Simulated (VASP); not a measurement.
# BaO (Fm-3m) in VASP: notebook

The runs below take BaO through single point, with PBE.

All numbers are computed with VASP 6.6.1; they aren't measurements. Logs are shortened: lines on timing, memory, paths and dates and some standing lists are left out, and cuts for length are marked.

## 1. The cell of the first run

The structure is cubic, space group Fm-3m (No. 225). Conventional cell: a = 5.500 Å, b = 5.500 Å, c = 5.500 Å, α = 90.00°, β = 90.00°, γ = 90.00°. Ba (site symmetry m-3m) has 6 O at 2.75 Å within 3.6 Å. Within 3.6 Å of O (site symmetry m-3m) lie 6 Ba at 2.75 Å.

## 2. Single point, PBE

Contents of INCAR:

```
PREC = Accurate
ENCUT = 600
EDIFF = 1E-6
ISMEAR = 0
SIGMA = 0.015
LREAL = False
LASPH = True
NELM = 120
ALGO = Normal
ISIF = 2
LWAVE = False
LCHARG = True
GGA = PE
LELF = True
LVHAR = True
NBANDS = 15
GGA_COMPAT = False
```

Contents of KPOINTS:

```
Automatic mesh
0
Gamma
  8 8 8
```

Contents of POSCAR:

```
BaO
1.0
    0.0000000000      2.7500000000      2.7500000000
    2.7500000000      0.0000000000      2.7500000000
    2.7500000000      2.7500000000      0.0000000000
Ba O
1 1
Direct
    0.0000000000      0.0000000000      0.0000000000
    0.5000000000      0.5000000000      0.5000000000
```

Potentials or basis: VASP PAW PBE potentials, release 64 (Ba_sv, O).

Command:

```sh
> cat potpaw_PBE.64/Ba_sv/POTCAR potpaw_PBE.64/O/POTCAR > POTCAR
> mpirun -np 1 vasp_std > vasp.out
```

OUTCAR:

```text
PREC = Accurate
   ENCUT = 600
   EDIFF = 1E-6
   ISMEAR = 0
   LREAL = False
   LASPH = True
   NELM = 120
   ISIF = 2
   GGA = PE

 ion  position               nearest neighbor table
   1  0.000  0.000  0.000-   2 2.75   2 2.75   2 2.75   2 2.75   2 2.75   2 2.75
   2  0.500  0.500  0.500-   1 2.75   1 2.75   1 2.75   1 2.75   1 2.75   1 2.75

  LATTYP: Found a face centered cubic cell.
 ALAT       =     5.5000000000

  Lattice vectors:

 A1 = (   0.0000000000,   2.7500000000,   2.7500000000)
 A2 = (   2.7500000000,   0.0000000000,   2.7500000000)
 A3 = (   2.7500000000,   2.7500000000,   0.0000000000)

Analysis of symmetry for initial positions (statically):
=====================================================================
 Subroutine PRICEL returns:
 Original cell was already a primitive cell.

 Routine SETGRP: Setting up the symmetry group for a
 face centered cubic supercell.

 Subroutine GETGRP returns: Found 48 space group operations
 (whereof 48 operations were pure point group operations)
 out of a pool of 48 trial point group operations.

The static configuration has the point symmetry O_h .

Analysis of symmetry for dynamics (positions and initial velocities):
=====================================================================
 Subroutine PRICEL returns:
 Original cell was already a primitive cell.

 Routine SETGRP: Setting up the symmetry group for a
 face centered cubic supercell.

 Subroutine GETGRP returns: Found 48 space group operations
 (whereof 48 operations were pure point group operations)
 out of a pool of 48 trial point group operations.

The dynamic configuration has the point symmetry O_h .

 Subroutine INISYM returns: Found 48 space group operations
 (whereof 48 operations are pure point group operations),
 and found     1 'primitive' translations

----------------------------------------------------------------------------------------

                                     Primitive cell

  volume of cell :      41.5938

  direct lattice vectors                    reciprocal lattice vectors
     0.000000000  2.750000000  2.750000000    -0.181818182  0.181818182  0.181818182
     2.750000000  0.000000000  2.750000000     0.181818182 -0.181818182  0.181818182
     2.750000000  2.750000000  0.000000000     0.181818182  0.181818182 -0.181818182

  length of vectors
     3.889087297  3.889087297  3.889087297     0.314918329  0.314918329  0.314918329

  position of ions in fractional coordinates (direct lattice)
     0.000000000  0.000000000  0.000000000
     0.500000000  0.500000000  0.500000000

  ion indices of the primitive-cell ions
   primitive index   ion index
                 1           1
[... 80 lines left out ...]
   ISYM   =      2    0-nonsym 1-usesym 2-fastsym
   POTIM  = 0.5000    time-step for ionic-motion
   TEBEG  =    0.0;   TEEND  =   0.0 temperature during run
   PSTRESS=    0.0 pullay stress
   NELECT =      16.0000    total number of electrons
   NUPDOWN=      -1.0000    fix difference up-down
   EMIN   =  10.00;   EMAX   =-10.00  energy-range for DOS
   EFERMI =   0.00;   METHOD = LEGACY
   ISMEAR =     0;   SIGMA  =   0.01  broadening in eV -4-tet -1-fermi 0-gaus
   EFERMI_NEDOS =   21; number of points for ismear=-14 and -15
   IALGO  =     38    algorithm
   IMIX   =      4    mixing-type and parameters
     AMIX     =   0.40;   BMIX     =  1.00
     AMIX_MAG =   1.60;   BMIX_MAG =  1.00
  volume/ion in A,a.u.               =      20.80       140.34
  Fermi-wavevector in a.u.,A,eV,Ry     =   1.190617  2.249940 19.287200  1.417569
  Thomas-Fermi vector in A             =   2.326698
   LORBIT       =      0    0 simple, 1 ext, 2 COOP (PROOUT), +10 PAW based schemes
   GGA     = PE    functional components
   LHFCALC =     F    Hartree Fock is set to
   AEXX    =    0.0000 exact exchange contribution
   IVDW    =     0    specifies the selected vdW correction
   LEPSILON=     F    determine dielectric tensor
   LRPA    =     F    only Hartree local field effects (RPA)
 non-spin polarized calculation
 Gauss-broadening in eV      SIGMA  =   0.01
  energy-cutoff  :      600.00
  volume of cell :       41.59
 maximum number of plane-waves:      1411
   NGX = 15   NGY = 15   NGZ = 15

 number of electron      15.9999997 magnetization

 Free energy of the ion-electron system (eV)
  ---------------------------------------------------
  ext. energy  EPLUGINS =         0.00000000
  ---------------------------------------------------
  free energy    TOTEN  =       -11.77217404 eV

  energy without entropy =      -11.77217404  energy(sigma->0) =      -11.77217404

 E-fermi :   2.1959     XC(G=0):  -9.7179

 val. band max:        2.0288344143   @ k =   0.5000   0.5000   0.0000
 cond. band min:       3.9287392555   @ k =   0.5000   0.5000   0.0000
 fundamental gap:      1.8999048412
 Fermi energy:         2.1958871895

 k-point     1 :       0.0000    0.0000    0.0000
  band No.  band energies     occupation
      1     -23.8904      2.00000
      2     -13.0549      2.00000
      3      -8.3594      2.00000
      4      -8.3594      2.00000
      5      -8.3594      2.00000
      6       1.6287      2.00000
      7       1.6287      2.00000
      8       1.6287      2.00000
      9       5.6629      0.00000
     10       6.6954      0.00000
     11       6.6954      0.00000
     12       6.6954      0.00000
     13       9.0154      0.00000
     14       9.0154      0.00000
[... 401 lines left out ...]
      2     -13.6632      2.00000
      3      -9.0218      2.00000
      4      -9.0194      2.00000
      5      -8.4724      2.00000
      6       0.4064      2.00000
      7       1.0459      2.00000
      8       1.1069      2.00000
      9       6.8872      0.00000
     10       7.5035      0.00000
     11       9.9579      0.00000
     12       9.9950      0.00000
     13      12.2334      0.00000
     14      13.9445      0.00000
     15      14.3327      0.00000

 [... further k-points ...]
[... 5 lines left out ...]
  --------------------------------------------------------------------------------------
  -------------------------------------------------------------------------------------
  Total        1.2480367      1.2480367      1.2480367     -0.0000000     -0.0000000      0.0000000
  in kB       48.0739567     48.0739567     48.0739567     -0.0000000     -0.0000000      0.0000000
  external PRESSURE =      48.0739567 kB  Pullay stress =       0.0000000 kB

 VOLUME and BASIS-vectors are now :
 -----------------------------------------------------------------------------
  energy-cutoff  :      600.00
  volume of cell :       41.59
      direct lattice vectors                 reciprocal lattice vectors
     0.000000000  2.750000000  2.750000000    -0.181818182  0.181818182  0.181818182
     2.750000000  0.000000000  2.750000000     0.181818182 -0.181818182  0.181818182
     2.750000000  2.750000000  0.000000000     0.181818182  0.181818182 -0.181818182

 POSITION                                       TOTAL-FORCE (eV/Angst)
 -----------------------------------------------------------------------------------
      0.00000      0.00000      0.00000        -0.000000     -0.000000     -0.000000
      2.75000      2.75000      2.75000         0.000000      0.000000      0.000000
 -----------------------------------------------------------------------------------
    total drift:                                0.000000     -0.000000      0.000000

  FREE ENERGIE OF THE ION-ELECTRON SYSTEM (eV)
  ---------------------------------------------------
  free  energy   TOTEN  =       -11.7721740369 eV

  energy  without entropy=      -11.7721740369  energy(sigma->0) =      -11.77217404
```

Run time: 18 s. Hardware: 1 thread of Intel Xeon Platinum 8488C (Sapphire Rapids), shared host; peak memory 0.18 GiB.

Results:

- Free energy: -11.7722 eV
- Pressure: 4.8 GPa
- Band gap on the k mesh: 1.90 eV, direct

Caveat: spin-orbit coupling is left out, which moves the levels of the heavy elements. A k mesh can miss the band edges.

## 3. Single point, PBE

Contents of INCAR:

```
PREC = Accurate
ENCUT = 600
EDIFF = 1E-6
ISMEAR = 0
SIGMA = 0.016
LREAL = F
LASPH = T
NELM = 120
ALGO = Normal
ISIF = 2
LWAVE = F
LCHARG = F
GGA = PE
NBANDS = 15
GGA_COMPAT = F
```

Contents of KPOINTS:

```
regular mesh
0
Gamma
  8 8 8
```

POSCAR is that of step 2.

Potentials or basis: VASP PAW PBE potentials, release 64 (Ba_sv, O).

Command:

```sh
> cat potpaw_PBE.64/Ba_sv/POTCAR potpaw_PBE.64/O/POTCAR > POTCAR
> mpirun -np 1 vasp_std > vasp.out
```

Run time: 17 s. Hardware: 1 thread of Intel Xeon Platinum 8488C (Sapphire Rapids), shared host; peak memory 0.18 GiB.

Results (log left out):

```
Free energy            : -11.7722 eV
Pressure               : 4.8 GPa
Band gap on the k mesh : 1.90 eV, direct
```

Levels at points of the mesh, in eV from the valence-band top:
```tsv
k point	band 4	band 5	band 6	band 7	band 8	band 9	band 10	band 11	band 12	band 13
(0.00, 0.00, 0.00)	-10.39	-10.39	-0.40	-0.40	-0.40	3.63	4.67	4.67	4.67	6.99
(0.50, 0.00, 0.00)	-10.51	-10.51	-2.08	-1.58	-1.58	4.94	7.21	7.21	8.30	10.65
(0.50, 0.50, 0.00)	-11.01	-11.01	-0.19	-0.19	0.00	1.90	6.05	8.98	9.52	9.85
```

Caveat: spin-orbit coupling is left out, which moves the levels of the heavy elements. As with any semilocal functional, this PBE gap is likely too small.

## 4. Single point, PBE

Contents of INCAR:

```
SYSTEM = BaO
PREC = Accurate
ENCUT = 600
EDIFF = 1E-6
ISMEAR = 0
SIGMA = 0.017
LREAL = .False.
LASPH = .True.
NELM = 120
ALGO = Normal
ISIF = 2
LWAVE = .False.
LCHARG = .False.
GGA = PE
NBANDS = 15
GGA_COMPAT = .False.
```

Contents of KPOINTS:

```
regular mesh
0
Gamma
  8 8 8
  0 0 0
```

POSCAR is that of step 3.

Command:

```sh
> cat potpaw_PBE.64/Ba_sv/POTCAR potpaw_PBE.64/O/POTCAR > POTCAR
> mpirun -np 1 vasp_std > vasp.out
```

Run time: 14 s. Hardware: 1 thread of Intel Xeon Platinum 8488C (Sapphire Rapids), shared host; peak memory 0.18 GiB.

The run converged. Its results:

```
Free energy            : -11.7722 eV
Pressure               : 4.8 GPa
Band gap on the k mesh : 1.90 eV, direct
```

Levels at points of the mesh, in eV from the valence-band top:
| k point | band 4 | band 5 | band 6 | band 7 | band 8 | band 9 | band 10 | band 11 | band 12 | band 13 |
| --- | --- | --- | --- | --- | --- | --- | --- | --- | --- | --- |
| (0.00, 0.00, 0.00) | -10.39 | -10.39 | -0.40 | -0.40 | -0.40 | 3.63 | 4.67 | 4.67 | 4.67 | 6.99 |
| (0.50, 0.00, 0.00) | -10.51 | -10.51 | -2.08 | -1.58 | -1.58 | 4.94 | 7.21 | 7.21 | 8.30 | 10.65 |
| (0.50, 0.50, 0.00) | -11.01 | -11.01 | -0.19 | -0.19 | 0.00 | 1.90 | 6.05 | 8.98 | 9.52 | 9.85 |

Caveat: spin-orbit coupling is left out, which moves the levels of the heavy elements.

## 5. Single point, PBE

Contents of INCAR:

```
ALGO = Normal
EDIFF = 1E-6
ENCUT = 600
GGA = PE
GGA_COMPAT = F
ISIF = 2
ISMEAR = 0
LASPH = T
LCHARG = F
LREAL = F
LWAVE = F
NBANDS = 15
NELM = 120
PREC = Accurate
SIGMA = 0.018000000000000002
```

Contents of KPOINTS:

```
k-points
0
Gamma
  8 8 8
```

POSCAR is that of step 4.

Potentials or basis: VASP PAW PBE potentials, release 64 (Ba_sv, O).

Command:

```sh
> cat potpaw_PBE.64/Ba_sv/POTCAR potpaw_PBE.64/O/POTCAR > POTCAR
> mpirun -np 1 vasp_std > vasp.out
```

OUTCAR:

```text
EDIFF = 1E-6
   ENCUT = 600
   GGA = PE
   ISIF = 2
   ISMEAR = 0
   LASPH = T
   LREAL = F
   NELM = 120
   PREC = Accurate

 ion  position               nearest neighbor table
   1  0.000  0.000  0.000-   2 2.75   2 2.75   2 2.75   2 2.75   2 2.75   2 2.75
   2  0.500  0.500  0.500-   1 2.75   1 2.75   1 2.75   1 2.75   1 2.75   1 2.75

  LATTYP: Found a face centered cubic cell.
 ALAT       =     5.5000000000

  Lattice vectors:

 A1 = (   0.0000000000,   2.7500000000,   2.7500000000)
 A2 = (   2.7500000000,   0.0000000000,   2.7500000000)
 A3 = (   2.7500000000,   2.7500000000,   0.0000000000)

Analysis of symmetry for initial positions (statically):
=====================================================================
 Subroutine PRICEL returns:
 Original cell was already a primitive cell.

 Routine SETGRP: Setting up the symmetry group for a
 face centered cubic supercell.

 Subroutine GETGRP returns: Found 48 space group operations
 (whereof 48 operations were pure point group operations)
 out of a pool of 48 trial point group operations.

The static configuration has the point symmetry O_h .

Analysis of symmetry for dynamics (positions and initial velocities):
[... 166 lines left out ...]
 k-point     1 :       0.0000    0.0000    0.0000
  band No.  band energies     occupation
      1     -23.8904      2.00000
      2     -13.0549      2.00000
      3      -8.3594      2.00000
      4      -8.3594      2.00000
      5      -8.3594      2.00000
      6       1.6287      2.00000
      7       1.6287      2.00000
      8       1.6287      2.00000
      9       5.6629      0.00000
     10       6.6954      0.00000
     11       6.6954      0.00000
     12       6.6954      0.00000
     13       9.0154      0.00000
     14       9.0154      0.00000
[... 401 lines left out ...]
      2     -13.6632      2.00000
      3      -9.0218      2.00000
      4      -9.0194      2.00000
      5      -8.4724      2.00000
      6       0.4064      2.00000
      7       1.0459      2.00000
      8       1.1069      2.00000
      9       6.8872      0.00000
     10       7.5035      0.00000
     11       9.9579      0.00000
     12       9.9950      0.00000
     13      12.2334      0.00000
     14      13.9445      0.00000
     15      14.3327      0.00000

 [... further k-points ...]
[... 5 lines left out ...]
  --------------------------------------------------------------------------------------
  -------------------------------------------------------------------------------------
  Total        1.2480367      1.2480367      1.2480367     -0.0000000     -0.0000000      0.0000000
  in kB       48.0739568     48.0739568     48.0739568     -0.0000000     -0.0000000      0.0000000
  external PRESSURE =      48.0739568 kB  Pullay stress =       0.0000000 kB

 VOLUME and BASIS-vectors are now :
 -----------------------------------------------------------------------------
  energy-cutoff  :      600.00
  volume of cell :       41.59
      direct lattice vectors                 reciprocal lattice vectors
     0.000000000  2.750000000  2.750000000    -0.181818182  0.181818182  0.181818182
     2.750000000  0.000000000  2.750000000     0.181818182 -0.181818182  0.181818182
     2.750000000  2.750000000  0.000000000     0.181818182  0.181818182 -0.181818182

 POSITION                                       TOTAL-FORCE (eV/Angst)
 -----------------------------------------------------------------------------------
      0.00000      0.00000      0.00000        -0.000000      0.000000     -0.000000
      2.75000      2.75000      2.75000         0.000000     -0.000000      0.000000
 -----------------------------------------------------------------------------------
    total drift:                                0.000000     -0.000000      0.000000

  FREE ENERGIE OF THE ION-ELECTRON SYSTEM (eV)
  ---------------------------------------------------
  free  energy   TOTEN  =       -11.7721740369 eV

  energy  without entropy=      -11.7721740369  energy(sigma->0) =      -11.77217404
```

stdout:

```text
POSCAR found type information on POSCAR BaO
 POSCAR found :  2 types and       2 ions
 scaLAPACK will be used
 LDA part: xc-table for (Slater+PW92), standard interpolation
 POSCAR, INCAR and KPOINTS ok, starting setup
 FFT: planning ... GRIDC
 FFT: planning ... GRID_SOFT
 FFT: planning ... GRID
 WAVECAR not read
 entering main loop
```

Run time: 17 s. Hardware: 1 thread of Intel Xeon Platinum 8488C (Sapphire Rapids), shared host; peak memory 0.18 GiB.

Results:

* Free energy: -11.7722 eV
* Pressure: 4.8 GPa
* Band gap on the k mesh: 1.90 eV, direct

Levels at points of the mesh, in eV from the valence-band top:
```tsv
k point	band 4	band 5	band 6	band 7	band 8	band 9	band 10	band 11	band 12	band 13
(0.00, 0.00, 0.00)	-10.39	-10.39	-0.40	-0.40	-0.40	3.63	4.67	4.67	4.67	6.99
(0.50, 0.00, 0.00)	-10.51	-10.51	-2.08	-1.58	-1.58	4.94	7.21	7.21	8.30	10.65
(0.50, 0.50, 0.00)	-11.01	-11.01	-0.19	-0.19	0.00	1.90	6.05	8.98	9.52	9.85
```

Caveat: spin-orbit coupling is left out, which moves the levels of the heavy elements. A k mesh can miss the band edges.

(Continued in part 2 of 2.)
